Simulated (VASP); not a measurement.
## TiAl: single point with LDA

The system is TiAl.

```xyz
2
Lattice="2.8229 0.0000 0.0000 0.0000 2.8229 0.0000 0.0000 0.0000 3.9413" Properties=species:S:1:pos:R:3 pbc="T T T"
Ti    0.0000    0.0000    0.0000
Al    1.4114    1.4114    1.9706
```

| Property | Result |
| --- | --- |
| Program | VASP 6.6.1 |
| Task | single point |
| Functional | LDA |
| Potentials or basis | VASP PAW LDA potentials, release 64 (Ti_sv, Al) |
| Cutoff | 520 eV |
| k mesh | 16 × 16 × 16 |
| Occupations | gaussian, width 0.15 eV |
| Spin | no spin polarisation |
| Dipole correction | no |
| Further INCAR settings | ALGO = Fast; EDIFF = 1e-07; NBANDS = 14 |

```json
{"Pressure": "-3.0 GPa", "Band gap on the k mesh": "zero (an odd number of electrons rules out a gap without spin polarisation)"}
```

Stress tensor (GPa, compression positive):
```
-3.88  0.00  0.00
 0.00 -3.88  0.00
 0.00  0.00 -1.35
```

Levels at points of the mesh, in eV from the Fermi level:
```csv
k point,band 5,band 6,band 7,band 8,band 9,band 10,band 11,band 12
"(0.00, 0.00, 0.00)",-9.11,-1.86,-0.90,0.07,2.13,2.13,3.23,6.75
"(0.50, 0.00, 0.00)",-4.64,-4.62,-1.65,-0.27,1.62,2.50,4.59,5.54
"(0.50, 0.50, 0.00)",-3.40,-0.54,-0.53,-0.53,-0.22,-0.22,4.26,5.15
"(0.00, 0.00, 0.50)",-7.48,-5.24,-0.68,0.81,1.69,1.69,3.25,7.88
"(0.50, 0.00, 0.50)",-5.02,-2.85,-1.21,-1.11,1.52,1.69,2.21,4.13
"(0.50, 0.50, 0.50)",-2.65,-2.43,-2.43,1.74,2.21,2.80,4.24,4.24
```

Run time: 9.6 min on 1 thread of Intel Xeon 8259CL (shared host), peak memory 0.29 GiB.

Caveat: the cell stands under tension.
